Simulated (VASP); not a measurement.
# Al16NO24 (a cell with a defect) in VASP: further runs

Al16NO24 (a cell with a defect) is run at these levels: LDA, PBE; tasks: single point.

Program: VASP 6.6.1. These are calculated values, not measurements. Logs are shortened: lines on timing, memory, paths and dates and some standing lists are left out, and cuts for length are marked.

**1. The cell of the first run**

The cell holds a defect, 41 atoms: a = 5.181 Å, b = 10.361 Å, c = 10.361 Å, α = 55.29°, β = 55.29°, γ = 55.29°.

**2. Single point, LDA**

Input file INCAR:

```
PREC     = Accurate       # precision mode
ENCUT    = 520            # plane-wave cutoff, eV
EDIFF    = 1E-6           # SCF threshold, eV
ISMEAR   = -1             # smearing method
SIGMA    = 0.01           # smearing width, eV
LREAL    = Auto         
LASPH    = T              # aspherical terms in the spheres
NELM     = 120            # most SCF steps
ALGO     = Normal         # electronic algorithm
ISIF     = 2              # what is computed and relaxed
LWAVE    = F              # write WAVECAR
LCHARG   = F              # write CHGCAR
NBANDS   = 124            # bands
NELECT   = 198.0        
GGA_COMPAT= F
```

Input file KPOINTS:

```
Automatic mesh
0
Gamma
  1 1 1
  0.25 0.25 0.25
```

Input file POSCAR:

```
Al16NO24
1.0
    2.4039417600      1.3879164200      4.3742070900
   -4.8078835200      2.7758328500      8.7484141900
    0.0000000000     -5.5516656900      8.7484141900
Al O N
16 24 1
Direct
    0.6623182600      0.3240970400      0.3099367800
    0.8494976500      0.4297316800      0.4216407700
    0.1500700000      0.0754490500      0.0708217500
    0.3573994300      0.1766528100      0.1699495800
    0.6478357600      0.3296440600      0.8191949900
    0.8537523700      0.4321921700      0.9247879300
    0.1509493400      0.0763162900      0.5624430500
    0.3419094600      0.1830004100      0.6789943600
    0.6493402800      0.8237685000      0.3175962500
    0.8504319300      0.9274814100      0.4218891600
    0.1447084700      0.5764601500      0.0680111500
    0.3552959200      0.6790689200      0.1691431700
    0.6431550600      0.8293932500      0.8183419500
    0.8552942300      0.9293335500      0.9187927200
    0.1455691400      0.5715822400      0.5695751800
    0.3424610200      0.6788144700      0.6712296700
    0.4528910400      0.0193585000      0.3679885700
    0.9641681300      0.1199691200      0.2706094600
    0.0455641500      0.3817678200      0.2006463000
    0.7472749600      0.2226099100      0.0303399300
    0.1354730300      0.3559340100      0.5284039800
    0.5541352700      0.4827233700      0.1131515600
    0.4421563200      0.0311742800      0.8711493500
    0.9419794000      0.1277083500      0.7751636900
    0.0424408500      0.3781952700      0.7436848300
    0.7394379800      0.2246800200      0.5238987800
    0.2572934900      0.2772414100      0.9685449800
    0.5264947400      0.4780848000      0.6261609900
    0.4599291300      0.5389445200      0.3619995900
    0.9476275700      0.6284539700      0.2688291200
    0.0602617100      0.8757571800      0.2161305200
    0.7495206600      0.7285055600      0.0197028700
    0.2465205000      0.7805662400      0.4670495600
    0.5644817000      0.9712201800      0.1174813400
    0.4341979400      0.5337146100      0.8697855300
    0.9327320800      0.6337516400      0.7750848400
    0.0555121300      0.8801717700      0.7146131400
    0.7502803700      0.7196027500      0.5238485900
    0.2481702800      0.7835714100      0.9651666100
    0.5556173900      0.9730055000      0.6212670900
    1.2923916600      0.2647145200      0.4143831100
```

Potentials or basis: VASP PAW LDA potentials, release 64 (Al, O, N).

Launch:

```console
cat potpaw_LDA.64/Al/POTCAR potpaw_LDA.64/O/POTCAR potpaw_LDA.64/N/POTCAR > POTCAR
mpirun -np 1 vasp_std > vasp.out
```

OUTCAR:

```text
PREC = Accurate
   ENCUT = 520
   EDIFF = 1E-6
   ISMEAR = -1
   LREAL = Auto
   LASPH = T
   NELM = 120
   ISIF = 2
   NELECT = 198.0

 ion  position               nearest neighbor table
   1  0.662  0.324  0.310-  41 1.86  18 1.89  19 1.90  22 1.90  26 2.02  29 2.10  21 2.34   2 2.72
                             4 2.78  12 2.84   8 2.95   6 3.14  10 3.24   2 3.30
   2  0.849  0.430  0.422-  30 1.89  21 1.90  41 1.92  28 1.94  29 1.94  26 2.02  19 2.14   1 2.72
                            15 2.81   7 2.82  11 2.83   9 3.22   5 3.26   1 3.30
   3  0.150  0.075  0.071-  20 1.87  23 1.87  31 1.87  18 1.93  27 1.98  34 1.99   4 2.66  10 2.81
                            14 2.83   6 2.85   8 3.20  12 3.25   4 3.25
   4  0.357  0.177  0.170-  20 1.84  19 1.87  17 1.88  18 1.96  27 1.96  34 2.01   3 2.66   1 2.78
                             5 2.81   9 2.82   7 3.20   3 3.25  11 3.26
   5  0.648  0.330  0.819-  27 1.87  24 1.89  28 1.89  35 1.98  25 1.99  20 2.04  21 2.59   6 2.72
                             8 2.77  16 2.81   4 2.81   6 3.24   2 3.26  14 3.28
   6  0.854  0.432  0.925-  25 1.81  22 1.81  36 1.87  27 1.89  20 2.05  35 2.07   5 2.72  11 2.83
                            15 2.83   3 2.85   1 3.14  13 3.23   5 3.24
   7  0.151  0.076  0.562-  37 1.86  17 1.89  26 1.90  41 1.91  40 2.02  24 2.07   8 2.79  10 2.80
                             2 2.82  14 2.85   4 3.20  16 3.25   8 3.28
   8  0.342  0.183  0.679-  21 1.82  23 1.84  26 1.86  25 1.93  24 1.99  40 2.07  41 2.49   5 2.77
                             7 2.79  13 2.82   1 2.95  15 3.16   3 3.20   7 3.28
   9  0.649  0.824  0.318-  30 1.86  34 1.87  33 1.88  17 1.91  38 2.00  31 2.01  10 2.70   4 2.82
[... 4 lines left out ...]
                             6 2.83   2 2.83  12 3.22  16 3.25   4 3.26
  12  0.355  0.679  0.169-  29 1.85  31 1.86  32 1.88  22 1.95  30 1.99  39 2.00  11 2.70  13 2.81
                             9 2.82   1 2.84  11 3.22   3 3.25  15 3.26
  13  0.643  0.829  0.818-  36 1.83  40 1.85  39 1.86  32 1.98  23 1.98  37 2.00  14 2.68  16 2.80
                            12 2.81   8 2.82  14 3.22   6 3.23  10 3.24
  14  0.855  0.929  0.919-  34 1.85  39 1.86  24 1.86  32 1.97  37 1.98  23 1.99  13 2.68  11 2.82
                             3 2.83   7 2.85  13 3.22   9 3.25   5 3.28
  15  0.146  0.572  0.570-  38 1.86  25 1.89  29 1.90  28 1.92  33 2.03  36 2.06  21 2.53  16 2.69
                             2 2.81   6 2.83  10 2.85   8 3.16  12 3.26  16 3.28
  16  0.342  0.679  0.671-  35 1.87  37 1.88  38 1.89  28 1.95  36 1.96  33 1.97  15 2.69  13 2.80
                             5 2.81   9 2.83   7 3.25  11 3.25  15 3.28
  17  0.453  0.019  0.368-   4 1.88   7 1.89   9 1.91  10 1.98
  18  0.964  0.120  0.271-  10 1.87   1 1.89   3 1.93   4 1.96
  19  0.046  0.382  0.201-  11 1.85   4 1.87   1 1.90   2 2.14
  20  0.747  0.223  0.030-   4 1.84   3 1.87   5 2.04   6 2.05
  21  0.135  0.356  0.528-  41 1.50   8 1.82   2 1.90   1 2.34  15 2.53   5 2.59
  22  0.554  0.483  0.113-   6 1.81   1 1.90  12 1.95  11 1.98
  23  0.442  0.031  0.871-   8 1.84   3 1.87  13 1.98  14 1.99
  24  0.942  0.128  0.775-  14 1.86   5 1.89   8 1.99   7 2.07
  25  0.042  0.378  0.744-   6 1.81  15 1.89   8 1.93   5 1.99
  26  0.739  0.225  0.524-   8 1.86   7 1.90   1 2.02   2 2.02
  27  0.257  0.277  0.969-   5 1.87   6 1.89   4 1.96   3 1.98
[... 11 lines left out ...]
  39  0.248  0.784  0.965-  14 1.86  13 1.86  12 2.00  11 2.02
  40  0.556  0.973  0.621-  13 1.85  10 1.88   7 2.02   8 2.07
  41  0.292  0.265  0.414-  21 1.50   1 1.86   7 1.91   2 1.92   8 2.49

[... 215 lines left out ...]
  Thomas-Fermi vector in A             =   2.480862
   LORBIT       =      0    0 simple, 1 ext, 2 COOP (PROOUT), +10 PAW based schemes
   GGA     = CA    functional components
   LHFCALC =     F    Hartree Fock is set to
   AEXX    =    0.0000 exact exchange contribution
   IVDW    =     0    specifies the selected vdW correction
   LEPSILON=     F    determine dielectric tensor
   LRPA    =     F    only Hartree local field effects (RPA)
 non-spin polarized calculation
  energy-cutoff  :      520.00
  volume of cell :      350.27
 maximum number of plane-waves:      9444
 NGX is ok and might be reduce to    40

 number of electron     197.9999998 magnetization

 Free energy of the ion-electron system (eV)
  ---------------------------------------------------
  ext. energy  EPLUGINS =         0.00000000
  ---------------------------------------------------
  free energy    TOTEN  =      -326.41021638 eV

  energy without entropy =     -326.41021638  energy(sigma->0) =     -326.41021638

 E-fermi :   7.9804     XC(G=0): -12.1712

 val. band max:        7.7129641139   @ k =   0.2500   0.2500   0.2500
 cond. band min:      12.4505631543   @ k =   0.2500   0.2500   0.2500
 fundamental gap:      4.7375990404
 Fermi energy:         7.9803651709

 k-point     1 :       0.2500    0.2500    0.2500
  band No.  band energies     occupation
      1     -13.3693      2.00000
      2     -12.6937      2.00000
      3     -11.9991      2.00000
      4     -11.9587      2.00000
      5     -11.9229      2.00000
      6     -11.8772      2.00000
[... 103 lines left out ...]
    110      15.2866      0.00000
    111      15.4580      0.00000
 [bands above 111 left out]

------------------------ aborting loop because EDIFF is reached ----------------------------------------

  FORCE on cell =-STRESS in cart. coord.  units (eV):
  Direction    XX          YY          ZZ          XY          YZ          ZX
  --------------------------------------------------------------------------------------
  -------------------------------------------------------------------------------------
  Total       -0.8270387      1.4391651     -0.1038770      3.5183067     -3.7842452     -0.4873435
  in kB       -3.7830195      6.5829926     -0.4751515     16.0933495    -17.3097983     -2.2291942
  external PRESSURE =       0.7749405 kB  Pullay stress =       0.0000000 kB

 VOLUME and BASIS-vectors are now :
 -----------------------------------------------------------------------------
  energy-cutoff  :      520.00
  volume of cell :      350.27
      direct lattice vectors                 reciprocal lattice vectors
     2.403941760  1.387916420  4.374207090     0.207991728  0.120084080  0.076204287
    -4.807883520  2.775832850  8.748414190    -0.103995864  0.060042040  0.038102144
     0.000000000 -5.551665690  8.748414190    -0.000000000 -0.120084080  0.038102144

 POSITION                                       TOTAL-FORCE (eV/Angst)
 -----------------------------------------------------------------------------------
      0.03395      0.09822      8.44391         0.030842      0.056181      0.012179
     -0.02396      0.03109     11.16404        -0.034164     -0.008984      0.028121
     -0.00199      0.02454      1.93607        -0.002737     -0.001359      0.035120
      0.00984      0.04290      4.59556        -0.008372      0.004778     -0.038219
     -0.02753     -2.73372     12.88429        -0.009968      0.007142      0.016569
     -0.02556     -2.74948     15.60591         0.011447      0.026286     -0.035473
[... 33 lines left out ...]
     -3.34243      0.02298     16.37774        -0.067520     -0.008439      0.000181
     -0.56982     -1.15990      7.22001        -0.163207     -0.154545      0.184900
 -----------------------------------------------------------------------------------
    total drift:                               -0.003156     -0.005142     -0.005208

  FREE ENERGIE OF THE ION-ELECTRON SYSTEM (eV)
  ---------------------------------------------------
  free  energy   TOTEN  =      -326.4102163806 eV

  energy  without entropy=     -326.4102163806  energy(sigma->0) =     -326.41021638
```

stdout:

```text
POSCAR found type information on POSCAR AlO N
 POSCAR found :  3 types and      41 ions
 scaLAPACK will be used
 LDA part: xc-table for (Slater(with rela. corr.)+CA(PZ))
 , standard interpolation
 POSCAR, INCAR and KPOINTS ok, starting setup
 FFT: planning ... GRIDC
 FFT: planning ... GRID_SOFT
 FFT: planning ... GRID
 WAVECAR not read
 entering main loop
 the old and the new charge density differ
 old charge density:   197.00000 new  198.00000
    0.357E+01
```

Wall time 2.3 min (1 thread of Intel Xeon 8481C, shared host); peak memory 0.42 GiB.

Results:

```yaml
Free_energy: -326.4102 eV
Largest_force: 0.291 eV/Å
```

Forces in eV/Å, atoms in the order of the input:
```
Al   0.031  0.056  0.012
Al  -0.034 -0.009  0.028
Al  -0.003 -0.001  0.035
Al  -0.008  0.005 -0.038
Al  -0.010  0.007  0.017
Al   0.011  0.026 -0.035
Al   0.020  0.008 -0.011
Al  -0.065  0.005  0.012
Al  -0.009  0.001  0.029
Al   0.009  0.012 -0.018
Al   0.004 -0.002  0.010
Al   0.015 -0.002 -0.020
Al   0.008 -0.007  0.019
Al   0.003 -0.011 -0.022
Al   0.019 -0.013  0.017
Al   0.008 -0.003 -0.035
O    0.082  0.013  0.019
O    0.043  0.110 -0.013
O   -0.021 -0.073 -0.018
O   -0.032  0.078 -0.004
O    0.211 -0.048 -0.128
O   -0.086  0.007  0.008
O    0.094  0.001 -0.002
O    0.042  0.082  0.016
O   -0.063 -0.026 -0.068
O   -0.057  0.064 -0.010
O    0.038 -0.090  0.009
O   -0.095  0.026  0.017
O    0.088 -0.029 -0.020
O    0.056  0.064  0.000
O   -0.045 -0.075  0.000
O   -0.048  0.084 -0.004
O    0.044 -0.076  0.006
O   -0.092 -0.003 -0.001
O    0.080 -0.011 -0.011
O    0.055  0.067  0.025
O   -0.049 -0.084 -0.002
O   -0.054  0.087 -0.005
O    0.044 -0.076  0.003
O   -0.068 -0.008  0.000
N   -0.163 -0.155  0.185
```

Caveat: the k points lie up to 1.22 Å⁻¹ apart, too coarse for converged energies, forces and pressures; the cell carries a net charge on a neutralising background, which shifts energy and pressure; the cell is charged against a uniform background, so pressure and absolute levels hang on convention.

**3. Single point, PBE**

Input file INCAR:

```
PREC     = Accurate       # precision mode
ENCUT    = 520            # plane-wave cutoff, eV
EDIFF    = 1E-6           # SCF threshold, eV
ISMEAR   = -1             # smearing method
SIGMA    = 0.01           # smearing width, eV
LREAL    = Auto         
LASPH    = True           # aspherical terms in the spheres
NELM     = 120            # most SCF steps
ALGO     = Normal         # electronic algorithm
ISIF     = 2              # what is computed and relaxed
LWAVE    = False          # write WAVECAR
LCHARG   = True           # write CHGCAR
GGA      = PE             # functional
LELF     = True           # ELF
LVHAR    = True         
NELECT   = 198.0        
NBANDS   = 124            # bands
GGA_COMPAT= False
```

KPOINTS is that of step 2.

Input file POSCAR:

```
Al16NO24
1.0
    2.4039417600      1.3879164200      4.3742070900
   -4.8078835200      2.7758328500      8.7484141900
    0.0000000000     -5.5516656900      8.7484141900
Al O N
16 24 1
Direct
    0.5775349220      0.3108098003      0.2888533541
    0.8388341906      0.4295924666      0.4258496026
    0.1476372746      0.0727953180      0.0727156236
    0.3861087611      0.1745838832      0.1668829535
    0.6549652221      0.3293998788      0.8168784368
    0.8673847950      0.4330197523      0.9133505754
    0.1456040655      0.0776694551      0.5783380840
    0.3683810466      0.1832809755      0.6721190836
    0.6472937902      0.8266445218      0.3227230887
    0.8448776130      0.9192058330      0.4307278919
    0.1579452726      0.5943191479      0.0578522680
    0.3586290360      0.6758223868      0.1803116696
    0.6490534886      0.8300385750      0.8228082512
    0.8499139722      0.9351875251      0.9234278678
    0.1561731073      0.5787575849      0.5680143064
    0.3516321380      0.6818426792      0.6724638215
    0.4235253779      0.0232423148      0.3806296570
    0.8865488363      0.1114161289      0.2711849599
   -0.0255039771      0.2994916408      0.2529740487
    0.7666050819      0.2279445759      0.0132979590
    0.2476718724      0.2769132720      0.4881006831
    0.5719276410      0.4963659643      0.1007302573
    0.4499127336      0.0302798535      0.8747553173
    0.9559525091      0.1253054810      0.7845838525
    0.0597566401      0.3836676731      0.7170701146
    0.7476408180      0.2244374223      0.5566105579
    0.2613576226      0.2806219197      0.9633146839
    0.5559685415      0.4813558782      0.6228192619
    0.4488035722      0.5382228248      0.3730423553
    0.9462355775      0.6348696275      0.2791922189
    0.0607829291      0.8734453745      0.2167583669
    0.7500328911      0.7306764762      0.0256803522
    0.2478850155      0.7824626210      0.4703111240
    0.5500502073      0.9781613144      0.1252272854
    0.4511196038      0.5371919356      0.8654201451
    0.9469405889      0.6328042294      0.7735291351
    0.0586674742      0.8781425701      0.7220902280
    0.7511998845      0.7247431761      0.5282039183
    0.2477644239      0.7896331576      0.9652639892
    0.5623910021      0.9729412528      0.6240923338
    1.1564451400      0.3857983991      0.2218251489
```

Potentials or basis: VASP PAW PBE potentials, release 64 (Al, O, N).

Launch:

```console
cat potpaw_PBE.64/Al/POTCAR potpaw_PBE.64/O/POTCAR potpaw_PBE.64/N/POTCAR > POTCAR
mpirun -np 1 vasp_std > vasp.out
```

Wall time 3 min (1 thread of Intel Xeon 8481C, shared host); peak memory 0.54 GiB.

The run converged. Its results:

```yaml
Free_energy: -291.3822 eV
Largest_force: 0.309 eV/Å
```

Forces on the atoms (eV/Å):
```
Al   0.012  0.013  0.189
Al   0.031  0.032  0.000
Al  -0.015  0.003  0.016
Al   0.058 -0.004  0.046
Al   0.001  0.005 -0.014
Al  -0.002  0.004 -0.001
Al   0.010  0.007 -0.020
Al  -0.007 -0.003  0.006
Al  -0.019 -0.010 -0.013
Al   0.007 -0.013  0.006
Al   0.010 -0.021 -0.006
Al  -0.008  0.020  0.004
Al   0.002 -0.001 -0.012
Al  -0.005 -0.006  0.008
Al   0.016 -0.002 -0.020
Al   0.003  0.000 -0.002
O    0.004 -0.033 -0.027
O   -0.018 -0.027 -0.036
O   -0.029  0.009 -0.308
O   -0.013  0.011 -0.010
O   -0.005 -0.006 -0.003
O   -0.025  0.031  0.003
O   -0.008  0.002  0.006
O   -0.009  0.004 -0.013
O    0.009 -0.001  0.002
O   -0.001  0.035 -0.024
O   -0.017 -0.011  0.027
O    0.011  0.007 -0.015
O    0.021  0.022 -0.028
O   -0.006  0.002  0.002
O   -0.005  0.006  0.000
O    0.004 -0.001  0.004
O    0.004 -0.003 -0.023
O   -0.004  0.006  0.008
O   -0.009 -0.019 -0.012
O   -0.005  0.004 -0.005
O    0.003  0.000 -0.009
O    0.007 -0.013 -0.010
O   -0.005  0.008  0.002
O    0.001 -0.004 -0.007
N    0.001 -0.051  0.291
```

Levels at points of the mesh, in eV from the Fermi level:
```
           k point  band 95  band 96  band 97  band 98  band 99  band 100  band 101  band 102  band 103  band 104
(0.25, 0.25, 0.25)    -2.25    -1.86    -1.70    -0.84    -0.34      4.46      5.56      6.60      6.79      6.95
```

Caveat: the k points lie up to 1.22 Å⁻¹ apart, too coarse for converged energies, forces and pressures; the cell carries a net charge on a neutralising background, which shifts energy and pressure; the cell is charged against a uniform background, so pressure and absolute levels hang on convention.
